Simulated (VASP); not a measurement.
A run of VASP 6.6.1 is set up as follows.

Contents of POSCAR:

```
CdS
1.0
    4.1964359618      0.0000000000      0.0000000000
   -2.0982179809      3.6342201483      0.0000000000
    0.0000000000      0.0000000000      6.8291483493
Cd S
2 2
Direct
    0.6666666667      0.3333333333      0.5002281161
    0.3333333333      0.6666666667      0.0002281161
    0.6666666667      0.3333333333      0.8767718839
    0.3333333333      0.6666666667      0.3767718839
```

File INCAR.step1:

```
ALGO = Normal
EDIFF = 1E-5
ENCUT = 520
GGA = PE
ISIF = 2
ISMEAR = 0
KPAR = 4
LASPH = True
LREAL = False
LWAVE = True
NBANDS = 26
NELM = 100
PREC = Accurate
SIGMA = 0.01
```

The input INCAR.step2:

```
ALGO = Normal
EDIFF = 1E-6
ENCUT = 520
GGA = PE
HFSCREEN = 0.2079
ISIF = 2
ISMEAR = 0
ISTART = 1
KPAR = 4
LASPH = True
LCHARG = True
LHFCALC = True
LREAL = False
LVHAR = True
LWAVE = False
NBANDS = 26
NELM = 100
PREC = Accurate
PRECFOCK = Normal
SIGMA = 0.01
```

The input KPOINTS:

```
k-points
0
Gamma
  6 6 4
```

Potentials or basis: VASP PAW PBE potentials, release 64 (Cd, S).

Command:

```bash
$ cat potpaw_PBE.64/Cd/POTCAR potpaw_PBE.64/S/POTCAR > POTCAR
$ cp INCAR.step1 INCAR
$ mpirun -np 4 vasp_std > vasp.out
$ cp INCAR.step2 INCAR
$ mpirun -np 4 vasp_std > vasp.out
```

Predict the pressure.

-0.9 GPa.

Estimate the band gap on the k mesh.

2.12 eV.

Forces on the atoms (eV/Å):
```
Cd   0.000  0.000 -0.003
Cd   0.000  0.000 -0.003
S    0.000  0.000  0.003
S    0.000  0.000  0.003
```

Caveat: the PAW data sets were made with another functional, which shifts forces and pressure a little.

Time and hardware: the HSE06 single point behind this (4 atoms in its input) needed 54 min (wall time) on 4 MPI ranks of Intel Xeon 6975P-C (Granite Rapids). The host was shared with other jobs, which can slow a run.
